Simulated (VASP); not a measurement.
# GaN (P1) in VASP: single point with r2SCAN

Aim: the single point of GaN with r2SCAN.

Everything below comes from runs of VASP 6.6.1. Logs are shortened: lines on timing, memory, paths and dates and some standing lists are left out, and cuts for length are marked.

### 1 The cell of the first run

The typed cell holds 8 atoms: a = 4.594 Å, b = 4.392 Å, c = 4.320 Å, α = 90.29°, β = 92.77°, γ = 91.26°.

### 2 Single point, r2SCAN (atoms moved at random and the cell strained at random)

Input file POSCAR:

```
GaN
1.0
    4.5928821551      0.0496639867      0.1076063776
   -0.0496639867     -4.3919186584      0.0117939877
   -0.1076063776      0.0117939877     -4.3190997835
Ga N
4 4
Direct
    0.0133930769      0.4816930626      0.4993167219
    0.5003605116     -0.0240879832      0.5056317264
    0.4841332451      0.4932495469      0.0103906259
   -0.0081759827      0.0139441727     -0.0010082959
    0.7268220393      0.7657158745      0.7229521161
    0.2540441989      0.2664947245      0.7484897618
    0.2773872869      0.7563659850      0.2503335895
    0.7520356239      0.2466246169      0.2638937542
```

Input file INCAR.step1:

```
SYSTEM = GaN
PREC = Accurate
ENCUT = 520
ISMEAR = 0
SIGMA = 0.05
LREAL = .FALSE.
LASPH = .TRUE.
NELM = 60
NBANDS = 46
GGA = PE
ALGO = Normal
EDIFF = 1E-4
LWAVE = .TRUE.
LCHARG = .FALSE.
```

Input file INCAR.step2:

```
SYSTEM = GaN
PREC = Accurate
ENCUT = 520
EDIFF = 1E-7
ISMEAR = 0
SIGMA = 0.05
LREAL = .FALSE.
LASPH = .TRUE.
NELM = 60
ALGO = Normal
ISIF = 2
LWAVE = .FALSE.
LCHARG = .FALSE.
METAGGA = R2SCAN
LMIXTAU = .TRUE.
NBANDS = 46
ISTART = 1
```

Input file KPOINTS:

```
Automatic mesh
0
G
  6 6 6
  0 0 0
```

Potentials or basis: VASP PAW PBE potentials, release 64 (Ga_d, N).

Run with:

```bash
cat potpaw_PBE.64/Ga_d/POTCAR potpaw_PBE.64/N/POTCAR > POTCAR
cp INCAR.step1 INCAR
mpirun -np 1 vasp_std > vasp.out
cp INCAR.step2 INCAR
mpirun -np 1 vasp_std > vasp.out
```

OUTCAR:

```text
SYSTEM = GaN
   PREC = Accurate
   ENCUT = 520
   EDIFF = 1E-7
   ISMEAR = 0
   LREAL = .FALSE.
   LASPH = .TRUE.
   NELM = 60
   ISIF = 2
   METAGGA = R2SCAN
   ISTART = 1

 ion  position               nearest neighbor table
   1  0.013  0.482  0.499-   6 1.79   8 1.83   7 2.04   5 2.10
   2  0.500  0.976  0.506-   5 1.67   7 1.74   8 1.98   6 2.04
   3  0.484  0.493  0.010-   6 1.79   7 1.86   8 1.96   5 2.08
   4  0.992  0.014  0.999-   8 1.93   5 1.97   6 1.98   7 2.03
   5  0.727  0.766  0.723-   2 1.67   4 1.97   3 2.08   1 2.10
   6  0.254  0.266  0.748-   3 1.79   1 1.79   4 1.98   2 2.04
   7  0.277  0.756  0.250-   2 1.74   3 1.86   4 2.03   1 2.04
   8  0.752  0.247  0.264-   1 1.83   4 1.93   3 1.96   2 1.98

  LATTYP: Found a triclinic cell.
 ALAT       =     7.6311466050
 B/A-ratio  =     0.5755642648
 C/A-ratio  =     0.5661608083
 COS(alpha) =     0.0051323549
 COS(beta)  =     0.5400459771
 COS(gamma) =     0.5917451601

  Lattice vectors:

 A1 = (  -4.5349397642,  -4.4533766328,   4.2232873936)
 A2 = (  -0.0496639867,  -4.3919186584,   0.0117939877)
 A3 = (   0.1076063776,  -0.0117939877,   4.3190997835)

Analysis of symmetry for initial positions (statically):
=====================================================================
 Subroutine PRICEL returns:
 Original cell was already a primitive cell.

 Routine SETGRP: Setting up the symmetry group for a
 triclinic supercell.

 Subroutine GETGRP returns: Found  1 space group operations
 (whereof  1 operations were pure point group operations)
 out of a pool of  2 trial point group operations.

The static configuration has the point symmetry C_1 .

Analysis of symmetry for dynamics (positions and initial velocities):
=====================================================================
 Subroutine PRICEL returns:
 Original cell was already a primitive cell.

 Routine SETGRP: Setting up the symmetry group for a
 triclinic supercell.

 Subroutine GETGRP returns: Found  1 space group operations
 (whereof  1 operations were pure point group operations)
 out of a pool of  2 trial point group operations.

The dynamic configuration has the point symmetry C_1 .

 Subroutine INISYM returns: Found  1 space group operations
 (whereof  1 operations are pure point group operations),
 and found     1 'primitive' translations

----------------------------------------------------------------------------------------

                                     Primitive cell

  volume of cell :      87.0607

  direct lattice vectors                    reciprocal lattice vectors
     4.592882155  0.049663987  0.107606378     0.217882346 -0.002478417 -0.005435105
    -0.049663987 -4.391918658  0.011793988     0.002478417 -0.227720782 -0.000683575
    -0.107606378  0.011793988 -4.319099783     0.005435105 -0.000683575 -0.231667006

  length of vectors
     4.594410967  4.392215285  4.320456130     0.217964217  0.227735294  0.231731761

  position of ions in fractional coordinates (direct lattice)
     0.013393077  0.481693063  0.499316722
     0.500360512  0.975912017  0.505631726
     0.484133245  0.493249547  0.010390626
     0.991824017  0.013944173  0.998991704
     0.726822039  0.765715875  0.722952116
     0.254044199  0.266494724  0.748489762
     0.277387287  0.756365985  0.250333590
     0.752035624  0.246624617  0.263893754

  ion indices of the primitive-cell ions
   primitive index   ion index
                 1           1
                 2           2
                 3           3
                 4           4
                 5           5
                 6           6
                 7           7
                 8           8

----------------------------------------------------------------------------------------

 KPOINTS: Automatic mesh

Automatic generation of k-mesh.
 Grid dimensions read from file:
 generate k-points for:    6    6    6

 Generating k-lattice:

  Cartesian coordinates                     Fractional coordinates (reciprocal lattice)
     0.036313724 -0.000413070 -0.000905851     0.166666667  0.000000000  0.000000000
     0.000413070 -0.037953464 -0.000113929    -0.000000000  0.166666667  0.000000000
     0.000905851 -0.000113929 -0.038611168    -0.000000000  0.000000000  0.166666667

  Length of vectors
     0.036327369  0.037955882  0.038621960

  Shift w.r.t. Gamma in fractional coordinates (k-lattice)
     0.000000000  0.000000000  0.000000000

 Subroutine IBZKPT returns following result:
 ===========================================

 Found    112 irreducible k-points:

 Following reciprocal coordinates:
            Coordinates               Weight
  0.000000  0.000000  0.000000      1.000000
  0.166667 -0.000000  0.000000      2.000000
  0.333333 -0.000000  0.000000      2.000000
  0.500000 -0.000000  0.000000      1.000000
  0.000000  0.166667  0.000000      2.000000
  0.166667  0.166667  0.000000      2.000000
[... 16 lines left out ...]
  0.333333 -0.000000  0.166667      2.000000
  0.500000 -0.000000  0.166667      2.000000
 [... further k-points ...]
   k-points           NKPTS =    112   k-points in BZ     NKDIM =    112   number of bands    NBANDS=     46
   number of dos      NEDOS =    301   number of ions     NIONS =      8
   total plane-waves  NPLWV =  41472
   dimension x,y,z NGX =    36 NGY =   36 NGZ =   32
   dimension x,y,z NGXF=    72 NGYF=   72 NGZF=   64
   ions per type =               4   4
   NGX,Y,Z   is equivalent  to a cutoff of  13.03, 13.63, 12.31 a.u.
   NGXF,Y,Z  is equivalent  to a cutoff of  26.05, 27.25, 24.63 a.u.
 SYSTEM =  GaN
   PREC   = accura    normal or accurate (medium, high low for compatibility)
   ISTART =      1    job   : 0-new  1-cont  2-samecut
   ICHARG =      0    charge: 1-file 2-atom 10-const
   ISPIN  =      1    spin polarized calculation?
   LNONCOLLINEAR =      F non collinear calculations
   LSORBIT =      F    spin-orbit coupling
   LASPH  =      T    aspherical Exc in radial PAW
   ENCUT  =  520.0 eV  38.22 Ry    6.18 a.u.   8.54  8.17  8.03*2*pi/ulx,y,z
   NELM   =     60;   NELMIN=  2; NELMDL=  0     # of ELM steps
   EDIFF  = 0.1E-06   stopping-criterion for ELM
   LREAL  =      F    real-space projection
   EDIFFG = 0.1E-05   stopping-criterion for IOM
   NSW    =      0    number of steps for IOM
   IBRION =     -1    ionic relax: 0-MD 1-quasi-New 2-CG
   NFREE  =      0    steps in history (QN), initial steepest desc. (CG)
   ISIF   =      2    stress and relaxation
   ISYM   =      2    0-nonsym 1-usesym 2-fastsym
   POTIM  = 0.5000    time-step for ionic-motion
   TEBEG  =    0.0;   TEEND  =   0.0 temperature during run
   PSTRESS=    0.0 pullay stress
   NELECT =      72.0000    total number of electrons
   NUPDOWN=      -1.0000    fix difference up-down
   EMIN   =  10.00;   EMAX   =-10.00  energy-range for DOS
   EFERMI =   0.00;   METHOD = LEGACY
   ISMEAR =     0;   SIGMA  =   0.05  broadening in eV -4-tet -1-fermi 0-gaus
   EFERMI_NEDOS =   21; number of points for ismear=-14 and -15
   IALGO  =     38    algorithm
   IMIX   =      4    mixing-type and parameters
     AMIX     =   0.40;   BMIX     =  1.00
     AMIX_MAG =   1.60;   BMIX_MAG =  1.00
  volume/ion in A,a.u.               =      10.88        73.44
  Fermi-wavevector in a.u.,A,eV,Ry     =   1.536662  2.903869 32.127829  2.361329
  Thomas-Fermi vector in A             =   2.643279
   LORBIT       =      0    0 simple, 1 ext, 2 COOP (PROOUT), +10 PAW based schemes
   METAGGA = R2SCAN    functional components
   LHFCALC =     F    Hartree Fock is set to
   AEXX    =    0.0000 exact exchange contribution
   IVDW    =     0    specifies the selected vdW correction
   LEPSILON=     F    determine dielectric tensor
   LRPA    =     F    only Hartree local field effects (RPA)
 non-spin polarized calculation
 Gauss-broadening in eV      SIGMA  =   0.05
  energy-cutoff  :      520.00
  volume of cell :       87.06
 maximum number of plane-waves:      2366
 NGX is ok and might be reduce to    36
   NGX = 17   NGY = 17   NGZ = 17

 number of electron      72.0000019 magnetization

 Free energy of the ion-electron system (eV)
  ---------------------------------------------------
  ext. energy  EPLUGINS =         0.00000000
  ---------------------------------------------------
  free energy    TOTEN  =       -85.47895840 eV

  energy without entropy =      -85.47895840  energy(sigma->0) =      -85.47895840

 E-fermi :   5.9413     XC(G=0): -12.9189

 val. band max:        5.7423802456   @ k =   0.0000   0.0000   0.0000
 cond. band min:       7.9244536422   @ k =   0.0000   0.0000   0.0000
 fundamental gap:      2.1820733966
 Fermi energy:         5.9413204339

 k-point     1 :       0.0000    0.0000    0.0000
  band No.  band energies     occupation
      1     -11.8206      2.00000
      2     -10.5718      2.00000
      3     -10.4041      2.00000
      4     -10.2833      2.00000
      5      -8.4741      2.00000
      6      -8.3861      2.00000
[... 38 lines left out ...]
     45      16.7512      0.00000
     46      17.5237      0.00000

 k-point     2 :       0.1667   -0.0000    0.0000
  band No.  band energies     occupation
      1     -11.7220      2.00000
      2     -10.5832      2.00000
      3     -10.4475      2.00000
      4     -10.2830      2.00000
      5      -8.4618      2.00000
      6      -8.3696      2.00000
[... 38 lines left out ...]
     45      16.9679      0.00000
     46      17.3117      0.00000

 k-point     3 :       0.3333   -0.0000    0.0000
  band No.  band energies     occupation
      1     -11.4644      2.00000
      2     -10.6847      2.00000
      3     -10.5161      2.00000
      4     -10.2818      2.00000
      5      -8.4189      2.00000
      6      -8.3320      2.00000
[... 38 lines left out ...]
     45      16.7385      0.00000
     46      17.0653      0.00000

 k-point     4 :       0.5000   -0.0000    0.0000
  band No.  band energies     occupation
      1     -11.2478      2.00000
      2     -10.8453      2.00000
      3     -10.5285      2.00000
      4     -10.2811      2.00000
      5      -8.3718      2.00000
      6      -8.3169      2.00000
[... 920 lines left out ...]
     45      16.4734      0.00000
     46      17.1860      0.00000

 k-point    23 :       0.3333   -0.0000    0.1667
  band No.  band energies     occupation
      1     -11.3504      2.00000
      2     -10.6921      2.00000
      3     -10.5395      2.00000
      4     -10.3046      2.00000
      5      -8.3753      2.00000
      6      -8.3240      2.00000
[... 38 lines left out ...]
     45      16.3707      0.00000
     46      16.7907      0.00000

 k-point    24 :       0.5000   -0.0000    0.1667
  band No.  band energies     occupation
      1     -11.1939      2.00000
      2     -10.7998      2.00000
      3     -10.5586      2.00000
      4     -10.3065      2.00000
      5      -8.3800      2.00000
      6      -8.3194      2.00000
[... 38 lines left out ...]
     45      15.6825      0.00000
     46      16.4922      0.00000

 [... further k-points ...]

------------------------ aborting loop because EDIFF is reached ----------------------------------------

  FORCE on cell =-STRESS in cart. coord.  units (eV):
  Direction    XX          YY          ZZ          XY          YZ          ZX
  --------------------------------------------------------------------------------------
  -------------------------------------------------------------------------------------
  Total        7.8821100     10.4282075     12.9264688     -0.4522928      1.0144908    -11.7723693
  in kB      145.0543569    191.9101517    237.8856179     -8.3235378     18.6696600   -216.6467427
  external PRESSURE =     191.6167089 kB  Pullay stress =       0.0000000 kB

 VOLUME and BASIS-vectors are now :
 -----------------------------------------------------------------------------
  energy-cutoff  :      520.00
  volume of cell :       87.06
      direct lattice vectors                 reciprocal lattice vectors
     4.592882155  0.049663987  0.107606378     0.217882346 -0.002478417 -0.005435105
    -0.049663987 -4.391918658  0.011793988     0.002478417 -0.227720782 -0.000683575
    -0.107606378  0.011793988 -4.319099783     0.005435105 -0.000683575 -0.231667006

 POSITION                                       TOTAL-FORCE (eV/Angst)
 -----------------------------------------------------------------------------------
     -0.01614     -2.10900     -2.14948        -1.250783     -3.088666      0.461099
      2.19522     -4.25531     -2.11852        -1.495157     -5.567925      1.109938
      2.19795     -2.14215      0.01304         2.819555     -1.102239     -0.042353
      4.44714     -0.00020     -4.20785         0.177750      1.079696      0.227026
      3.22239     -3.31834     -3.03526         5.132500      4.282589     -4.811501
      1.07302     -1.14898     -3.20232        -0.290690      2.934103     -0.168395
      1.20951     -3.30517     -1.04245        -4.439206      1.248250      1.827114
      3.41337     -1.04269     -1.05595        -0.653970      0.214192      1.397072
 -----------------------------------------------------------------------------------
    total drift:                                0.001939      0.011422      0.014333

  FREE ENERGIE OF THE ION-ELECTRON SYSTEM (eV)
  ---------------------------------------------------
  free  energy   TOTEN  =       -85.4789584043 eV

  energy  without entropy=      -85.4789584043  energy(sigma->0) =      -85.47895840
```

Run time: 24 min. Hardware: 1 thread of Intel Xeon Platinum 8375C at 2.90GHz (Ice Lake), shared host; peak memory 0.43 GiB.

What came out:

* Free energy: -85.4790 eV
* Pressure: 19.2 GPa
* Largest force: 8.236 eV/Å
* Band gap on the k mesh: 2.18 eV

Forces in eV/Å, atoms in the order of the input:
```
Ga  -1.251 -3.089  0.461
Ga  -1.495 -5.568  1.110
Ga   2.820 -1.102 -0.042
Ga   0.178  1.080  0.227
N    5.133  4.283 -4.812
N   -0.291  2.934 -0.168
N   -4.439  1.248  1.827
N   -0.654  0.214  1.397
```

Stress tensor (GPa, compression positive):
```
 14.51  -0.83 -21.66
 -0.83  19.19   1.87
-21.66   1.87  23.79
```

Levels at points of the mesh, in eV from the valence-band top:
```csv
k point,band 34,band 35,band 36,band 37,band 38,band 39
"(0.00, 0.00, 0.00)",-0.43,-0.09,0.00,2.18,3.18,3.77
"(0.50, 0.00, 0.00)",-1.80,-1.28,-1.25,4.79,5.12,6.16
"(0.00, 0.50, 0.00)",-1.82,-1.73,-1.46,4.89,5.07,6.38
"(0.50, 0.50, 0.00)",-1.58,-1.40,-0.89,6.31,6.35,6.93
"(0.00, 0.00, 0.50)",-1.98,-1.79,-1.51,4.88,5.09,6.60
"(0.50, 0.00, 0.50)",-1.46,-1.17,-1.03,6.09,6.62,7.17
"(0.00, 0.50, 0.50)",-1.11,-0.84,-0.74,6.64,6.77,6.98
"(0.50, 0.50, 0.50)",-0.97,-0.67,-0.62,4.75,5.03,5.29
```

Caveat: the cell differs from its parent crystal (atoms moved at random and the cell strained at random); the cell stands under pressure; the PAW data sets were made with another functional, which shifts forces and pressure a little.
